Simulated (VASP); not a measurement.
# BeTe (rocksalt type) (Fm-3m) in VASP: electric field gradients with PBE

Aim: the electric field gradients of BeTe (rocksalt type) with PBE.

Everything below comes from runs of VASP 6.6.1. Logs are shortened: lines on timing, memory, paths and dates and some standing lists are left out, and cuts for length are marked.

## Step 1: The cell of the first run

Symmetry: Fm-3m, No. 225, cubic system. Conventional cell: a = 5.288 Å, b = 5.288 Å, c = 5.288 Å, α = 90.00°, β = 90.00°, γ = 90.00°. Within 3.5 Å of Be (site symmetry m-3m) lie 6 Te at 2.64 Å. Te (site symmetry m-3m) has 6 Be at 2.64 Å within 3.5 Å.

## Step 2: Electric field gradients, PBE (18.48 Å³/atom)

INCAR

```
SYSTEM = BeTe
  PREC = Accurate
  ENCUT = 520
  EDIFF = 1E-8
  ISMEAR = -1
  SIGMA = 0.05
  LREAL = .FALSE.
  LASPH = .TRUE.
  NELM = 120
  ALGO = Normal
  ISIF = 2
  LWAVE = .FALSE.
  LCHARG = .FALSE.
  GGA = PE
  LEFG = .TRUE.
  NBANDS = 11
  GGA_COMPAT = .FALSE.
```

KPOINTS

```
Automatic mesh
0
G
  13 13 13
  0 0 0
```

POSCAR

```
BeTe
1.0
    0.0000000000      2.6438378004      2.6438378004
    2.6438378004      0.0000000000      2.6438378004
    2.6438378004      2.6438378004      0.0000000000
Be Te
1 1
Direct
    0.0000000000      0.0000000000      0.0000000000
    0.5000000000      0.5000000000      0.5000000000
```

Potentials or basis: VASP PAW PBE potentials, release 64 (Be, Te).

On the command line:

```
$ cat potpaw_PBE.64/Be/POTCAR potpaw_PBE.64/Te/POTCAR > POTCAR
$ mpirun -np 1 vasp_std > vasp.out
```

OUTCAR:

```text
SYSTEM = BeTe
   PREC = Accurate
   ENCUT = 520
   EDIFF = 1E-8
   ISMEAR = -1
   LREAL = .FALSE.
   LASPH = .TRUE.
   NELM = 120
   ISIF = 2
   GGA = PE

 ion  position               nearest neighbor table
   1  0.000  0.000  0.000-   2 2.64   2 2.64   2 2.64   2 2.64   2 2.64   2 2.64
   2  0.500  0.500  0.500-   1 2.64   1 2.64   1 2.64   1 2.64   1 2.64   1 2.64

  LATTYP: Found a face centered cubic cell.
 ALAT       =     5.2876756008

  Lattice vectors:

 A1 = (   0.0000000000,   2.6438378004,   2.6438378004)
 A2 = (   2.6438378004,   0.0000000000,   2.6438378004)
 A3 = (   2.6438378004,   2.6438378004,   0.0000000000)

Analysis of symmetry for initial positions (statically):
=====================================================================
 Subroutine PRICEL returns:
 Original cell was already a primitive cell.

 Routine SETGRP: Setting up the symmetry group for a
 face centered cubic supercell.

 Subroutine GETGRP returns: Found 48 space group operations
 (whereof 48 operations were pure point group operations)
 out of a pool of 48 trial point group operations.

The static configuration has the point symmetry O_h .

Analysis of symmetry for dynamics (positions and initial velocities):
=====================================================================
 Subroutine PRICEL returns:
 Original cell was already a primitive cell.

 Routine SETGRP: Setting up the symmetry group for a
 face centered cubic supercell.

 Subroutine GETGRP returns: Found 48 space group operations
 (whereof 48 operations were pure point group operations)
 out of a pool of 48 trial point group operations.

The dynamic configuration has the point symmetry O_h .

 Subroutine INISYM returns: Found 48 space group operations
 (whereof 48 operations are pure point group operations),
 and found     1 'primitive' translations

----------------------------------------------------------------------------------------

                                     Primitive cell

  volume of cell :      36.9602

  direct lattice vectors                    reciprocal lattice vectors
     0.000000000  2.643837800  2.643837800    -0.189119015  0.189119015  0.189119015
     2.643837800  0.000000000  2.643837800     0.189119015 -0.189119015  0.189119015
     2.643837800  2.643837800  0.000000000     0.189119015  0.189119015 -0.189119015

  length of vectors
     3.738951274  3.738951274  3.738951274     0.327563742  0.327563742  0.327563742

  position of ions in fractional coordinates (direct lattice)
     0.000000000  0.000000000  0.000000000
     0.500000000  0.500000000  0.500000000

  ion indices of the primitive-cell ions
   primitive index   ion index
                 1           1
                 2           2

----------------------------------------------------------------------------------------

 KPOINTS: Automatic mesh

Automatic generation of k-mesh.
 Grid dimensions read from file:
 generate k-points for:   13   13   13

 Generating k-lattice:

  Cartesian coordinates                     Fractional coordinates (reciprocal lattice)
    -0.014547617  0.014547617  0.014547617     0.076923077  0.000000000  0.000000000
     0.014547617 -0.014547617  0.014547617     0.000000000  0.076923077  0.000000000
     0.014547617  0.014547617 -0.014547617     0.000000000  0.000000000  0.076923077

  Length of vectors
     0.025197211  0.025197211  0.025197211

  Shift w.r.t. Gamma in fractional coordinates (k-lattice)
     0.000000000  0.000000000  0.000000000

 Subroutine IBZKPT returns following result:
 ===========================================

 Found     84 irreducible k-points:

 Following reciprocal coordinates:
            Coordinates               Weight
  0.000000  0.000000  0.000000      1.000000
  0.076923  0.000000  0.000000      8.000000
  0.153846  0.000000  0.000000      8.000000
  0.230769  0.000000  0.000000      8.000000
  0.307692  0.000000  0.000000      8.000000
  0.384615  0.000000  0.000000      8.000000
[... 16 lines left out ...]
  0.384615  0.153846  0.000000     24.000000
  0.461538  0.153846  0.000000     24.000000
 [... further k-points ...]
   k-points           NKPTS =     84   k-points in BZ     NKDIM =     84   number of bands    NBANDS=     11
   number of dos      NEDOS =    301   number of ions     NIONS =      2
   total plane-waves  NPLWV =  21952
   dimension x,y,z NGX =    28 NGY =   28 NGZ =   28
   dimension x,y,z NGXF=    56 NGYF=   56 NGZF=   56
   ions per type =               1   1
   NGX,Y,Z   is equivalent  to a cutoff of  12.45, 12.45, 12.45 a.u.
   NGXF,Y,Z  is equivalent  to a cutoff of  24.90, 24.90, 24.90 a.u.
 SYSTEM =  BeTe
   PREC   = accura    normal or accurate (medium, high low for compatibility)
   ISTART =      0    job   : 0-new  1-cont  2-samecut
   ICHARG =      2    charge: 1-file 2-atom 10-const
   ISPIN  =      1    spin polarized calculation?
   LNONCOLLINEAR =      F non collinear calculations
   LSORBIT =      F    spin-orbit coupling
   LASPH  =      T    aspherical Exc in radial PAW
   ENCUT  =  520.0 eV  38.22 Ry    6.18 a.u.   6.95  6.95  6.95*2*pi/ulx,y,z
   NELM   =    120;   NELMIN=  2; NELMDL= -5     # of ELM steps
   EDIFF  = 0.1E-07   stopping-criterion for ELM
   LREAL  =      F    real-space projection
   EDIFFG = 0.1E-06   stopping-criterion for IOM
   NSW    =      0    number of steps for IOM
   IBRION =     -1    ionic relax: 0-MD 1-quasi-New 2-CG
   NFREE  =      0    steps in history (QN), initial steepest desc. (CG)
   ISIF   =      2    stress and relaxation
   ISYM   =      2    0-nonsym 1-usesym 2-fastsym
   POTIM  = 0.5000    time-step for ionic-motion
   TEBEG  =    0.0;   TEEND  =   0.0 temperature during run
   PSTRESS=    0.0 pullay stress
   NELECT =       8.0000    total number of electrons
   NUPDOWN=      -1.0000    fix difference up-down
   EMIN   =  10.00;   EMAX   =-10.00  energy-range for DOS
   EFERMI =   0.00;   METHOD = LEGACY
   ISMEAR =    -1;   SIGMA  =   0.05  broadening in eV -4-tet -1-fermi 0-gaus
   EFERMI_NEDOS =   21; number of points for ismear=-14 and -15
   IALGO  =     38    algorithm
   IMIX   =      4    mixing-type and parameters
     AMIX     =   0.40;   BMIX     =  1.00
     AMIX_MAG =   1.60;   BMIX_MAG =  1.00
  volume/ion in A,a.u.               =      18.48       124.71
  Fermi-wavevector in a.u.,A,eV,Ry     =   0.982939  1.857486 13.145536  0.966170
  Thomas-Fermi vector in A             =   2.114060
   LORBIT       =      0    0 simple, 1 ext, 2 COOP (PROOUT), +10 PAW based schemes
   GGA     = PE    functional components
   LHFCALC =     F    Hartree Fock is set to
   AEXX    =    0.0000 exact exchange contribution
   IVDW    =     0    specifies the selected vdW correction
   LEPSILON=     F    determine dielectric tensor
   LRPA    =     F    only Hartree local field effects (RPA)
 non-spin polarized calculation
  energy-cutoff  :      520.00
  volume of cell :       36.96
 maximum number of plane-waves:      1010
   NGX = 13   NGY = 13   NGZ = 13

 number of electron       8.0000000 magnetization

 Free energy of the ion-electron system (eV)
  ---------------------------------------------------
  ext. energy  EPLUGINS =         0.00000000
  ---------------------------------------------------
  free energy    TOTEN  =        -6.59150679 eV

  energy without entropy =       -6.58707221  energy(sigma->0) =       -6.58928950

 E-fermi :   7.7621     XC(G=0): -10.1267

 val. band max:        7.7619103600   @ k =   0.3846   0.3077   0.0000
 cond. band min:       7.8194942949   @ k =   0.4615   0.3846   0.0769
 fundamental gap:      0.0575839349
 Fermi energy:         7.7621424580

 k-point     1 :       0.0000    0.0000    0.0000
  band No.  band energies     occupation
      1      -5.8971      2.00000
      2       7.5074      1.98783
      3       7.5074      1.98783
      4       7.5074      1.98783
      5      11.2344      0.00000
      6      14.1814      0.00000
      7      14.1814      0.00000
      8      14.1814      0.00000
      9      14.6154      0.00000
     10      14.6154      0.00000
     11      14.6154      0.00000
[... 309 lines left out ...]
 k-point    24 :       0.4615    0.1538    0.0000
  band No.  band energies     occupation
      1      -3.8679      2.00000
      2       1.4588      2.00000
      3       5.7757      2.00000
      4       6.2726      2.00000
      5       9.2648      0.00000
      6      12.0424      0.00000
      7      12.9875      0.00000
      8      14.6049      0.00000
      9      15.9848      0.00000
     10      20.4915      0.00000
     11      21.0667      0.00000

 [... further k-points ...]

------------------------ aborting loop because EDIFF is reached ----------------------------------------

  FORCE on cell =-STRESS in cart. coord.  units (eV):
  Direction    XX          YY          ZZ          XY          YZ          ZX
  --------------------------------------------------------------------------------------
  -------------------------------------------------------------------------------------
  Total        0.7061168      0.7061168      0.7061168      0.0000000     -0.0000000      0.0000000
  in kB       30.6092524     30.6092524     30.6092524      0.0000000     -0.0000000      0.0000000
  external PRESSURE =      30.6092524 kB  Pullay stress =       0.0000000 kB

 VOLUME and BASIS-vectors are now :
 -----------------------------------------------------------------------------
  energy-cutoff  :      520.00
  volume of cell :       36.96
      direct lattice vectors                 reciprocal lattice vectors
     0.000000000  2.643837800  2.643837800    -0.189119015  0.189119015  0.189119015
     2.643837800  0.000000000  2.643837800     0.189119015 -0.189119015  0.189119015
     2.643837800  2.643837800  0.000000000     0.189119015  0.189119015 -0.189119015

 POSITION                                       TOTAL-FORCE (eV/Angst)
 -----------------------------------------------------------------------------------
      0.00000      0.00000      0.00000        -0.000000     -0.000000      0.000000
      2.64384      2.64384      2.64384         0.000000      0.000000     -0.000000
 -----------------------------------------------------------------------------------
    total drift:                                0.000000      0.000000      0.000000

  FREE ENERGIE OF THE ION-ELECTRON SYSTEM (eV)
  ---------------------------------------------------
  free  energy   TOTEN  =        -6.5915067864 eV

  energy  without entropy=       -6.5870722103  energy(sigma->0) =       -6.58928950

 Electric field gradients (V/A^2)
---------------------------------------------------------------------
 ion       V_xx      V_yy      V_zz      V_xy      V_xz      V_yz
---------------------------------------------------------------------
   1       0.000     0.000    -0.000    -0.000    -0.000    -0.000
   2      -0.000    -0.000    -0.000     0.000     0.000     0.000
---------------------------------------------------------------------

 Electric field gradients after diagonalization (V/A^2)
 (convention: |V_zz| > |V_xx| > |V_yy|)
----------------------------------------------------------------------
 ion       V_xx      V_yy      V_zz     asymmetry (V_yy - V_xx)/ V_zz
----------------------------------------------------------------------
   1       0.000     0.000    -0.000       0.000
   2      -0.000    -0.000     0.000       0.000
----------------------------------------------------------------------

           NMR quadrupolar parameters

 Cq : quadrupolar parameter    Cq=e*Q*V_zz/h
 eta: asymmetry parameters     (V_yy - V_xx)/ V_zz
 Q  : nuclear electric quadrupole moment in mb (millibarn)
----------------------------------------------------------------------
 ion       Cq(MHz)       eta       Q (mb)
----------------------------------------------------------------------
   1      -0.000       0.000       1.000
   2       0.000       0.000       1.000
----------------------------------------------------------------------
```

Wall time 22 s (1 thread of Intel Xeon Platinum 8488C (Sapphire Rapids), shared host); peak memory 0.18 GiB.

What came out:

```yaml
Free_energy: -6.5915 eV
Pressure: 3.1 GPa
Band_gap_on_the_k_mesh: zero (bands 4 and 5 overlap by 1.21 eV)
Largest_electric_field_gradient_by_atom: under 0.05 V/Å² on every atom
```

Caveat: the cell stands under pressure; spin-orbit coupling is left out, which moves the levels of the heavy elements.

The gap in the log of VASP goes by the Fermi energy; the results here count the filled bands.